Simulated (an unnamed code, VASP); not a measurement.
## One calculation of ZrS2, two programs

Contents of INCAR:

```
ALGO = Normal
EDIFF = 1E-6
ENCUT = 500
GGA = PE
GGA_COMPAT = False
ISIF = 2
ISMEAR = -1
LASPH = True
LCHARG = True
LELF = True
LREAL = False
LVHAR = True
LWAVE = False
NBANDS = 19
NELM = 120
PREC = Accurate
SIGMA = 0.01
```

The input KPOINTS:

```
k-points
0
Gamma
  10 10 5
```

The input POSCAR:

```
ZrS2
1.0
    3.6299990406      0.0362999904      0.0362999904
   -1.7835628064      3.1255213896      0.0132867186
    0.0585000000      0.0585000000      5.8500000000
Zr S
1 2
Direct
    0.0000000000      0.0000000000      0.0000000000
    0.3333333333      0.6666666667      0.2492000000
    0.6666666667      0.3333333333      0.7508000000
```

Input for the unnamed code:

```yaml
crystal:
  lattice:
    - [3.6299990406, 0.0362999904, 0.0362999904]
    - [-1.7835628064, 3.1255213896, 0.0132867186]
    - [0.0585, 0.0585, 5.85]
  atoms:
    - { symbol: Zr, position: [0.0, 0.0, 0.0] }
    - { symbol: S, position: [0.3333333333, 0.6666666667, 0.2492] }
    - { symbol: S, position: [0.6666666667, 0.3333333333, 0.7508] }
kpoints:
  mp_grid: { grid: [10, 10, 5] }
  band_path:
    path:
      - [0.0, 0.0, 0.0]
      - [0.0, -0.5, 0.0]
      - [0.0, 0.0, 0.5]
      - [0.0, 0.0, 0.0]
      - [-0.5, 0.0, 0.0]
      - [-0.5, 0.5, -0.5]
      - [0.0, 0.0, 0.0]
      - [-0.5, 0.0, -0.5]
      - [-0.5, 0.5, 0.0]
    npoints: 5
scf:
  occupations: { method: fermi_dirac, width: 0.01 }
hamiltonian:
  xc: pbe
  pseudopotentials: { kind: all_electron, lapw: { basis_error: 0.001 } }
output:
  forces: true
  stress: true
  eigenvalues: true
```

Change from the starting cell: equal xy, yz and zx shear strains of +2 %.

Alike in both runs: task single point; functional PBE; k mesh 10 × 10 × 5; occupations fermi-dirac, width 0.01 eV; no spin polarisation.

|  | VASP | unnamed code |
| --- | --- | --- |
| version | VASP 6.6.1 | unnamed code |
| potentials or method | VASP PAW PBE potentials, release 64 (Zr_sv, S), cutoff 500 eV | all-electron LAPW, scalar-relativistic |

```csv
,VASP,unnamed code,unnamed code less VASP
gap on the k mesh at the Fermi level (eV),0.73,0.73,-0.003
pressure (GPa),3.0,3.1,+0.06
"traceless stress, the component that is largest in VASP (GPa)",-1.56,-1.56,+0.002
rms of the force components (eV/Å),0.128,0.127,-0.0011
```

Atom by atom the forces differ by 0.002 eV/Å (rms over components). The unnamed code ran all-electron here, and VASP with PAW potentials.

How long it took:

|  | unnamed code | VASP |
| --- | --- | --- |
| wall time | 104 s | not given |
| run on | 1 thread | 1 core |
| processor | Arm Neoverse V1 | virtual AMD Turin |
| launch command | `dft run input.yaml --threads 1 --pin off --max-ram 4096MiB --backend cpu --events-out ev --progress --plain --runs-dir out` | `mpirun -np 1 vasp_std > vasp.out` |

Each time is that of a single run on a shared host, so it is rough. A run may also have computed things that aren't shown. The unnamed code was a development build.
